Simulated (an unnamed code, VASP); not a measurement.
# Pt: VASP beside the unnamed code

```
CELL_PARAMETERS angstrom
0.00000 1.99568 1.99568
1.99568 0.00000 1.99568
1.99568 1.99568 0.00000
ATOMIC_POSITIONS crystal
Pt 0.00000 0.00000 0.00000
```

Alike in both runs: task single point; functional r2SCAN; k mesh 22 × 22 × 22; occupations fermi-dirac, width 0.05 eV; collinear spin.

```csv
,VASP,unnamed code
version,VASP 6.6.1,unnamed code
potentials or method,"VASP PAW PBE potentials, release 64 (Pt)","plane waves (500 eV) with PAW, scalar-relativistic"
plane-wave cutoff (eV),550,500
valence electrons in the cell,10,18
```

```tsv
	VASP	unnamed code	unnamed code less VASP
pressure (GPa)	-8.9	-9.3	-0.35
net moment per atom (μB)	0.00	0.21	+0.208
size of the moment on the site where the two differ most (μB)	0.00	0.22	+0.215
```

The net moments are unlike, so the other rows may belong to different states. VASP's potentials were made for PBE, not for r2SCAN. Site moments also hang on the region over which each program counts them. VASP's potentials hold 10 valence electrons a cell and the unnamed code's 18, so a difference there can come from the potentials and not from the codes.

Spin-orbit coupling is off throughout.
